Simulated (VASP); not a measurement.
Here is a VASP 6.6.1 calculation.

File INCAR:

```
SYSTEM = CuO
PREC = Accurate
ENCUT = 820
EDIFF = 1E-6
ISMEAR = 0
SIGMA = 0.1
LREAL = .False.
LASPH = .True.
NELM = 120
ALGO = Normal
ISIF = 2
LWAVE = .False.
LCHARG = .False.
GGA = PE
NBANDS = 33
GGA_COMPAT = .False.
```

Contents of KPOINTS:

```
Automatic mesh
0
Gamma
  14 14 8
  0 0 0
```

POSCAR

```
CuO
1.0
    2.1344511890     -2.1395973676      0.1673213515
    2.1344511890      2.1395973676      0.1673213515
   -0.4054918593      0.0000000000      5.1662910505
Cu O
2 2
Direct
    0.0000000000      0.5000000000      0.0000000000
    0.5000000000      0.0000000000      0.5000000000
    0.5000253449      0.4999746551      0.2500000000
    0.4999746551      0.5000253449      0.7500000000
```

Potentials or basis: VASP PAW PBE potentials, release 64 (Cu_sv_GW, O).

Launch:

```console
$ cat potpaw_PBE.64/Cu_sv_GW/POTCAR potpaw_PBE.64/O/POTCAR > POTCAR
$ mpirun -np 1 vasp_std > vasp.out
```

Q: What does it give for the band gap on the k mesh?

A: Zero (bands 25 and 26 overlap by 1.19 eV).

Q: Predict the pressure.

A: -7.7 GPa.

Caveat: the cell stands under tension; semilocal functionals often make such compounds metallic where correlation or magnetic order opens a gap, which also shifts bond lengths. With open d or f shells a metallic result of PBE can be an artefact of self-interaction; +U or a hybrid may open a gap.

The PBE single point behind this (4 atoms in its input) took 12 min of wall time on one MPI rank of AMD EPYC 9R45 (Zen 5). The host was shared, so the time is rough.
